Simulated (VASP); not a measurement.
Wanted: the native input for a VASP 6.6.1 run.

* Task: dielectric tensor
* Functional: PBEsol
* Potentials or basis: VASP PAW PBE potentials, release 64 (Ga_d, As_d)
* Cutoff: 400 eV
* k mesh: 9 × 9 × 9
* Occupations: gaussian, width 0.01 eV
* Spin: no spin polarisation
* Dipole correction: no
* Further INCAR settings: ALGO = Normal; EDIFF = 1e-08

The structure of GaAs lies in POSCAR:

```
GaAs
1.0
    0.0000000000      2.8268500000      2.8268500000
    2.8268500000      0.0000000000      2.8268500000
    2.8268500000      2.8268500000      0.0000000000
Ga As
1 1
Direct
    0.0000000000      0.0000000000      0.0000000000
    0.2500000000      0.2500000000      0.2500000000
```

The input as run:

INCAR

```
SYSTEM = GaAs
  PREC = Accurate
  ENCUT = 400
  EDIFF = 1E-8
  ISMEAR = 0
  SIGMA = 0.01
  LREAL = .FALSE.
  LASPH = .TRUE.
  NELM = 120
  ALGO = Normal
  ISIF = 2
  LWAVE = .FALSE.
  LCHARG = .FALSE.
  GGA = PS
  LEPSILON = .TRUE.
  GGA_COMPAT = .FALSE.
```

KPOINTS

```
Automatic mesh
0
G
  9 9 9
  0 0 0
```

Potentials or basis: VASP PAW PBE potentials, release 64 (Ga_d, As_d).

Command:

```bash
$ cat potpaw_PBE.64/Ga_d/POTCAR potpaw_PBE.64/As_d/POTCAR > POTCAR
$ mpirun -np 1 vasp_std > vasp.out
```

It gave:

```yaml
Band_gap_on_the_k_mesh: 0.45 eV
Electronic_dielectric_tensor_diagonal: 30.00
Born_charges_mean_of_the_diagonal: Ga +2.23; As -2.23 e
```

Caveat: the gap is small at this level, which inflates the dielectric constant; semilocal functionals underestimate gaps, and a narrow one can read as zero.

Run time: 42 min on 1 thread of AMD EPYC 7571, with other jobs on the host, peak memory 0.28 GiB.
